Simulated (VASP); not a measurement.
# Ti3SiPd (Cmmm) in VASP: a series of runs

Ti3SiPd is run at these levels: PBE; tasks: single point.

Program: VASP 6.6.1. These are calculated values, not measurements. Logs are shortened: lines on timing, memory, paths and dates and some standing lists are left out, and cuts for length are marked.

## (1) The cell of the first run

The structure is orthorhombic, space group Cmmm (No. 65). The conventional cell has a = 9.530 Å, b = 9.754 Å, c = 3.485 Å, α = 90.00°, β = 90.00°, γ = 90.00°. Within 3.5 Å of Ti (site symmetry m2m) lie 2 Pd at 2.65 Å and 4 Si at 2.65 Å and 9 Ti at 3.07 to 3.48 Å. Ti (site symmetry 2mm) has 2 Si at 2.54 Å and 4 Pd at 2.76 Å and 9 Ti at 3.08 to 3.48 Å within 3.5 Å. Ti (site symmetry 2/m) has 2 Pd at 2.64 Å and 2 Si at 2.70 Å and 10 Ti at 3.07 to 3.48 Å within 3.5 Å. Within 3.2 Å of Si (site symmetry 2mm) lie 1 Si at 2.44 Å and 8 Ti at 2.54 to 2.70 Å. Pd (site symmetry m2m) has 3 Pd at 2.60 to 3.48 Å and 8 Ti at 2.64 to 2.76 Å within 3.5 Å.

## (2) Single point, PBE

The input, INCAR:

```
SYSTEM = Ti3SiPd
PREC     = Accurate       ! precision mode
ENCUT    = 520            ! plane-wave cutoff, eV
EDIFF    = 1E-6           ! SCF threshold, eV
ISMEAR   = 0              ! smearing method
SIGMA    = 0.2            ! smearing width, eV
LREAL    = .False.        ! projectors in reciprocal space
LASPH    = .True.         ! aspherical terms in the spheres
NELM     = 80             ! most SCF steps
ALGO     = Fast           ! electronic algorithm
ISIF     = 2              ! what is computed and relaxed
LWAVE    = .False.        ! write WAVECAR
LCHARG   = .False.        ! write CHGCAR
GGA      = PE             ! functional
NBANDS   = 61             ! bands
```

The input, KPOINTS:

```
Automatic mesh
0
Gamma
  6 4 4
  0 0 0
```

The input, POSCAR:

```
Ti3SiPd
1.0
    0.0000000000      0.0000000000      3.4849642492
    4.7651326911     -4.8772317606      0.0000000000
    4.7651326911      4.8772317606      0.0000000000
Ti Si Pd
6 2 2
Direct
    0.5000000000      0.1619946130      0.8380053870
    0.5000000000      0.8380053870      0.1619946130
    0.5000000000      0.3222001899      0.3222001899
    0.5000000000      0.6777998101      0.6777998101
    0.0000000000      0.0000000000      0.5000000000
    0.0000000000      0.5000000000      0.0000000000
    0.0000000000      0.1278451371      0.1278451371
    0.0000000000      0.8721548629      0.8721548629
    0.0000000000      0.3665480282      0.6334519718
    0.0000000000      0.6334519718      0.3665480282
```

Potentials or basis: VASP PAW PBE potentials, release 64 (Ti_sv, Si, Pd).

Launch:

```console
$ cat potpaw_PBE.64/Ti_sv/POTCAR potpaw_PBE.64/Si/POTCAR potpaw_PBE.64/Pd/POTCAR > POTCAR
$ mpirun -np 1 vasp_std > vasp.out
```

OUTCAR:

```text
SYSTEM = Ti3SiPd
   PREC = Accurate
   ENCUT = 520
   EDIFF = 1E-6
   ISMEAR = 0
   LREAL = .False.
   LASPH = .True.
   NELM = 80
   ISIF = 2
   GGA = PE

 ion  position               nearest neighbor table
   1  0.500  0.162  0.838-   9 2.65   9 2.65   7 2.65   7 2.65   8 2.65   8 2.65
   2  0.500  0.838  0.162-  10 2.65  10 2.65   7 2.65   7 2.65   8 2.65   8 2.65
   3  0.500  0.322  0.322-   7 2.54   7 2.54  10 2.76   9 2.76   9 2.76  10 2.76
   4  0.500  0.678  0.678-   8 2.54   8 2.54  10 2.76   9 2.76   9 2.76  10 2.76
   5  0.000  0.000  0.500-   9 2.64  10 2.64   7 2.70   8 2.70
   6  0.000  0.500  0.000-   9 2.64  10 2.64   7 2.70   8 2.70
   7  0.000  0.128  0.128-   8 2.44   3 2.54   3 2.54   2 2.65   1 2.65   2 2.65   1 2.65   5 2.70
                             6 2.70
   8  0.000  0.872  0.872-   7 2.44   4 2.54   4 2.54   2 2.65   1 2.65   2 2.65   1 2.65   5 2.70
                             6 2.70
   9  0.000  0.367  0.633-  10 2.60   6 2.64   5 2.64   1 2.65   1 2.65   3 2.76   4 2.76   3 2.76
                             4 2.76
  10  0.000  0.633  0.367-   9 2.60   6 2.64   5 2.64   2 2.65   2 2.65   3 2.76   4 2.76   3 2.76
                             4 2.76

  LATTYP: Found a base centered orthorhombic cell.
 ALAT       =     9.5302653822
 B/A-ratio  =     1.0235248579
 C/A-ratio  =     0.3656733689

  Lattice vectors:

 A1 = (   4.7651326911,  -4.8772317606,   0.0000000000)
 A2 = (   4.7651326911,   4.8772317606,   0.0000000000)
 A3 = (   0.0000000000,   0.0000000000,   3.4849642492)

Analysis of symmetry for initial positions (statically):
=====================================================================
 Subroutine PRICEL returns:
 Original cell was already a primitive cell.

 Routine SETGRP: Setting up the symmetry group for a
 base centered orthorhombic supercell.

 Subroutine GETGRP returns: Found  8 space group operations
 (whereof  8 operations were pure point group operations)
 out of a pool of  8 trial point group operations.

The static configuration has the point symmetry D_2h.

Analysis of symmetry for dynamics (positions and initial velocities):
=====================================================================
 Subroutine PRICEL returns:
 Original cell was already a primitive cell.

 Routine SETGRP: Setting up the symmetry group for a
 base centered orthorhombic supercell.

 Subroutine GETGRP returns: Found  8 space group operations
 (whereof  8 operations were pure point group operations)
 out of a pool of  8 trial point group operations.

The dynamic configuration has the point symmetry D_2h.

 Subroutine INISYM returns: Found  8 space group operations
 (whereof  8 operations are pure point group operations),
 and found     1 'primitive' translations

----------------------------------------------------------------------------------------

                                     Primitive cell

  volume of cell :     161.9857

  direct lattice vectors                    reciprocal lattice vectors
     0.000000000  0.000000000  3.484964249     0.000000000  0.000000000  0.286946990
     4.765132691 -4.877231761  0.000000000     0.104928872 -0.102517171  0.000000000
     4.765132691  4.877231761  0.000000000     0.104928872  0.102517171  0.000000000

  length of vectors
     3.484964249  6.818642036  6.818642036     0.286946990  0.146696416  0.146696416

  position of ions in fractional coordinates (direct lattice)
     0.500000000  0.161994613  0.838005387
     0.500000000  0.838005387  0.161994613
     0.500000000  0.322200190  0.322200190
     0.500000000  0.677799810  0.677799810
     0.000000000  0.000000000  0.500000000
     0.000000000  0.500000000  0.000000000
     0.000000000  0.127845137  0.127845137
     0.000000000  0.872154863  0.872154863
     0.000000000  0.366548028  0.633451972
     0.000000000  0.633451972  0.366548028

  ion indices of the primitive-cell ions
   primitive index   ion index
                 1           1
                 2           2
                 3           3
                 4           4
                 5           5
                 6           6
                 7           7
                 8           8
                 9           9
                10          10

----------------------------------------------------------------------------------------

 KPOINTS: Automatic mesh

Automatic generation of k-mesh.
 Grid dimensions read from file:
 generate k-points for:    6    4    4

 Generating k-lattice:

  Cartesian coordinates                     Fractional coordinates (reciprocal lattice)
     0.000000000  0.000000000  0.047824498     0.166666667  0.000000000  0.000000000
     0.026232218 -0.025629293  0.000000000     0.000000000  0.250000000  0.000000000
     0.026232218  0.025629293  0.000000000     0.000000000  0.000000000  0.250000000

  Length of vectors
     0.047824498  0.036674104  0.036674104

  Shift w.r.t. Gamma in fractional coordinates (k-lattice)
     0.000000000  0.000000000  0.000000000

 Subroutine IBZKPT returns following result:
 ===========================================

 Found     28 irreducible k-points:

 Following reciprocal coordinates:
            Coordinates               Weight
  0.000000  0.000000  0.000000      1.000000
  0.166667  0.000000  0.000000      2.000000
  0.333333  0.000000  0.000000      2.000000
  0.500000  0.000000  0.000000      1.000000
  0.000000  0.250000  0.000000      4.000000
  0.166667  0.250000  0.000000      8.000000
[... 16 lines left out ...]
  0.333333 -0.250000  0.250000      4.000000
  0.500000 -0.250000  0.250000      2.000000
 [... further k-points ...]
   k-points           NKPTS =     28   k-points in BZ     NKDIM =     28   number of bands    NBANDS=     61
   number of dos      NEDOS =    301   number of ions     NIONS =     10
   total plane-waves  NPLWV =  81648
   dimension x,y,z NGX =    28 NGY =   54 NGZ =   54
   dimension x,y,z NGXF=    56 NGYF=  108 NGZF=  108
   ions per type =               6   2   2
   NGX,Y,Z   is equivalent  to a cutoff of  13.36, 13.17, 13.17 a.u.
   NGXF,Y,Z  is equivalent  to a cutoff of  26.71, 26.33, 26.33 a.u.
 SYSTEM =  Ti3SiPd
   PREC   = accura    normal or accurate (medium, high low for compatibility)
   ISTART =      0    job   : 0-new  1-cont  2-samecut
   ICHARG =      2    charge: 1-file 2-atom 10-const
   ISPIN  =      1    spin polarized calculation?
   LNONCOLLINEAR =      F non collinear calculations
   LSORBIT =      F    spin-orbit coupling
   LASPH  =      T    aspherical Exc in radial PAW
   ENCUT  =  520.0 eV  38.22 Ry    6.18 a.u.   6.48 12.68 12.68*2*pi/ulx,y,z
   NELM   =     80;   NELMIN=  2; NELMDL= -5     # of ELM steps
   EDIFF  = 0.1E-05   stopping-criterion for ELM
   LREAL  =      F    real-space projection
   EDIFFG = 0.1E-04   stopping-criterion for IOM
   NSW    =      0    number of steps for IOM
   IBRION =     -1    ionic relax: 0-MD 1-quasi-New 2-CG
   NFREE  =      0    steps in history (QN), initial steepest desc. (CG)
   ISIF   =      2    stress and relaxation
   ISYM   =      2    0-nonsym 1-usesym 2-fastsym
   POTIM  = 0.5000    time-step for ionic-motion
   TEBEG  =    0.0;   TEEND  =   0.0 temperature during run
   PSTRESS=    0.0 pullay stress
   NELECT =     100.0000    total number of electrons
   NUPDOWN=      -1.0000    fix difference up-down
   EMIN   =  10.00;   EMAX   =-10.00  energy-range for DOS
   EFERMI =   0.00;   METHOD = LEGACY
   ISMEAR =     0;   SIGMA  =   0.20  broadening in eV -4-tet -1-fermi 0-gaus
   EFERMI_NEDOS =   21; number of points for ismear=-14 and -15
   IALGO  =     68    algorithm
   IMIX   =      4    mixing-type and parameters
     AMIX     =   0.40;   BMIX     =  1.00
     AMIX_MAG =   1.60;   BMIX_MAG =  1.00
  volume/ion in A,a.u.               =      16.20       109.31
  Fermi-wavevector in a.u.,A,eV,Ry     =   1.393957  2.634196 26.437685  1.943115
  Thomas-Fermi vector in A             =   2.517552
   LORBIT       =      0    0 simple, 1 ext, 2 COOP (PROOUT), +10 PAW based schemes
   GGA     = PE    functional components
   LHFCALC =     F    Hartree Fock is set to
   AEXX    =    0.0000 exact exchange contribution
   IVDW    =     0    specifies the selected vdW correction
   LEPSILON=     F    determine dielectric tensor
   LRPA    =     F    only Hartree local field effects (RPA)
 non-spin polarized calculation
 RMM-DIIS sequential band-by-band and
 Gauss-broadening in eV      SIGMA  =   0.20
  energy-cutoff  :      520.00
  volume of cell :      161.99
 maximum number of plane-waves:      4392
 NGX is ok and might be reduce to    28

 number of electron     100.0000000 magnetization

 number of electron      99.9999995 magnetization

 Free energy of the ion-electron system (eV)
  ---------------------------------------------------
  ext. energy  EPLUGINS =         0.00000000
  ---------------------------------------------------
  free energy    TOTEN  =       -73.44532734 eV

  energy without entropy =      -73.18935296  energy(sigma->0) =      -73.31734015

 E-fermi :   8.9259     XC(G=0): -11.7403

 val. band max:        8.9207126153   @ k =   0.5000   0.0000   0.0000
 cond. band min:       8.9267702685   @ k =   0.1667   0.2500   0.2500
 fundamental gap:      0.0060576532
 Fermi energy:         8.9259400781

 k-point     1 :       0.0000    0.0000    0.0000
  band No.  band energies     occupation
      1     -48.0668      2.00000
      2     -48.0458      2.00000
      3     -48.0395      2.00000
      4     -48.0247      2.00000
      5     -47.8957      2.00000
      6     -47.8906      2.00000
[... 53 lines left out ...]
     60      10.5659      0.00000
     61      11.0404      0.00000

 k-point     2 :       0.1667    0.0000    0.0000
  band No.  band energies     occupation
      1     -48.0628      2.00000
      2     -48.0448      2.00000
      3     -48.0386      2.00000
      4     -48.0260      2.00000
      5     -47.8954      2.00000
      6     -47.8896      2.00000
[... 1406 lines left out ...]
      5     -47.8943      2.00000
      6     -47.8864      2.00000
[... 53 lines left out ...]
     60      10.8342      0.00000
     61      11.2083      0.00000

 [... further k-points ...]

------------------------ aborting loop because EDIFF is reached ----------------------------------------

  FORCE on cell =-STRESS in cart. coord.  units (eV):
  Direction    XX          YY          ZZ          XY          YZ          ZX
  --------------------------------------------------------------------------------------
  -------------------------------------------------------------------------------------
  Total       -0.0432010      0.0461918      0.0517826     -0.0000000      0.0000000      0.0000000
  in kB       -0.4272951      0.4568767      0.5121746     -0.0000000      0.0000000      0.0000000
  external PRESSURE =       0.1805854 kB  Pullay stress =       0.0000000 kB

 VOLUME and BASIS-vectors are now :
 -----------------------------------------------------------------------------
  energy-cutoff  :      520.00
  volume of cell :      161.99
      direct lattice vectors                 reciprocal lattice vectors
     0.000000000  0.000000000  3.484964249     0.000000000  0.000000000  0.286946990
     4.765132691 -4.877231761  0.000000000     0.104928872 -0.102517171  0.000000000
     4.765132691  4.877231761  0.000000000     0.104928872  0.102517171  0.000000000

 POSITION                                       TOTAL-FORCE (eV/Angst)
 -----------------------------------------------------------------------------------
      4.76513      3.29706      1.74248         0.000000      0.031324      0.000000
      4.76513     -3.29706      1.74248         0.000000     -0.031324      0.000000
      3.07065      0.00000      1.74248        -0.047567     -0.000000      0.000000
      6.45961      0.00000      1.74248         0.047567     -0.000000      0.000000
      2.38257      2.43862      0.00000         0.000000     -0.000000      0.000000
      2.38257     -2.43862      0.00000         0.000000     -0.000000      0.000000
      1.21840      0.00000      0.00000        -0.021613     -0.000000     -0.000000
      8.31187      0.00000      0.00000         0.021613     -0.000000      0.000000
      4.76513      1.30175      0.00000         0.000000     -0.036467      0.000000
      4.76513     -1.30175      0.00000         0.000000      0.036467      0.000000
 -----------------------------------------------------------------------------------
    total drift:                                0.000000     -0.000000      0.000000

  FREE ENERGIE OF THE ION-ELECTRON SYSTEM (eV)
  ---------------------------------------------------
  free  energy   TOTEN  =       -73.4453273386 eV

  energy  without entropy=      -73.1893529583  energy(sigma->0) =      -73.31734015
```

Wall time 18 min (1 thread of AMD EPYC 9R45 (Zen 5), shared host); peak memory 0.38 GiB.

What came out:

- Free energy: -73.4453 eV
- Pressure: 0.0 GPa
- Largest force: 0.048 eV/Å
- Band gap on the k mesh: zero (bands 50 and 51 overlap by 0.56 eV)

Forces on the atoms (eV/Å):
```
Ti   0.000  0.031  0.000
Ti   0.000 -0.031  0.000
Ti  -0.048  0.000  0.000
Ti   0.048  0.000  0.000
Ti   0.000  0.000  0.000
Ti   0.000  0.000  0.000
Si  -0.022  0.000  0.000
Si   0.022  0.000  0.000
Pd   0.000 -0.036  0.000
Pd   0.000  0.036  0.000
```

Stress tensor (GPa, compression positive):
```
-0.04  0.00  0.00
 0.00  0.05  0.00
 0.00  0.00  0.05
```

## (3) Single point, PBE

The input, INCAR:

```
SYSTEM = Ti3SiPd
PREC = Accurate
ENCUT = 500
EDIFF = 1E-6
ISMEAR = 0
SIGMA = 0.2
LREAL = .FALSE.
LASPH = .TRUE.
NELM = 120
ALGO = Normal
ISIF = 2
LWAVE = .FALSE.
LCHARG = .FALSE.
GGA = PE
NBANDS = 33
GGA_COMPAT = .FALSE.
```

The input, KPOINTS:

```
regular mesh
0
G
  4 4 4
  0 0 0
```

The input, POSCAR:

```
Ti3SiPd
1.0
    2.3836581456     -5.0063678009      0.0000000000
    2.3836581456      5.0063678009      0.0000000000
    0.0000000000      0.0000000000      4.6691683498
Ti Si Pd
3 1 1
Direct
    0.2512716725      0.7487283275      0.0000000000
    0.7487283275      0.2512716725      0.0000000000
    0.0000000000      0.0000000000      0.5000000000
    0.0000000000      0.0000000000      0.0000000000
    0.5000000000      0.5000000000      0.0000000000
```

Potentials or basis: VASP PAW PBE potentials, release 64 (Ti_sv, Si, Pd).

Launch:

```console
$ cat potpaw_PBE.64/Ti_sv/POTCAR potpaw_PBE.64/Si/POTCAR potpaw_PBE.64/Pd/POTCAR > POTCAR
$ mpirun -np 1 vasp_std > vasp.out
```

Wall time 2.2 min (1 thread of Intel Xeon 8481C, shared host); peak memory 0.27 GiB.

Results (log left out):

| Item | Value |
| --- | --- |
| Free energy | -30.7985 eV |
| Pressure | 0.0 GPa |
| Largest force | 0.016 eV/Å |
| Band gap on the k mesh | zero (bands 25 and 26 overlap by 0.42 eV) |

Forces in eV/Å, atoms in the order of the input:
```
Ti   0.000  0.016  0.000
Ti   0.000 -0.016  0.000
Ti   0.000  0.000  0.000
Si   0.000  0.000  0.000
Pd   0.000  0.000  0.000
```

Stress tensor (GPa, compression positive):
```
 0.16  0.00  0.00
 0.00  0.02  0.00
 0.00  0.00 -0.15
```

Levels at points of the mesh, in eV from the Fermi level:
```tsv
k point	band 23	band 24	band 25	band 26	band 27	band 28
(0.00, 0.00, 0.00)	-0.91	-0.75	-0.32	-0.28	0.66	1.01
(0.50, 0.00, 0.00)	-0.39	-0.27	0.13	0.38	0.67	0.80
(0.50, 0.50, 0.00)	-0.92	-0.66	-0.59	-0.22	-0.09	0.48
(0.00, 0.00, 0.50)	-1.13	-0.90	0.14	0.31	0.40	0.95
(0.50, 0.00, 0.50)	-0.38	-0.29	-0.06	0.59	0.93	1.06
(0.50, 0.50, 0.50)	-0.86	-0.42	-0.13	-0.01	0.35	0.59
```

Caveat: the k points lie up to 0.36 Å⁻¹ apart.

The gap in the log of VASP goes by the Fermi energy; the results here count the filled bands.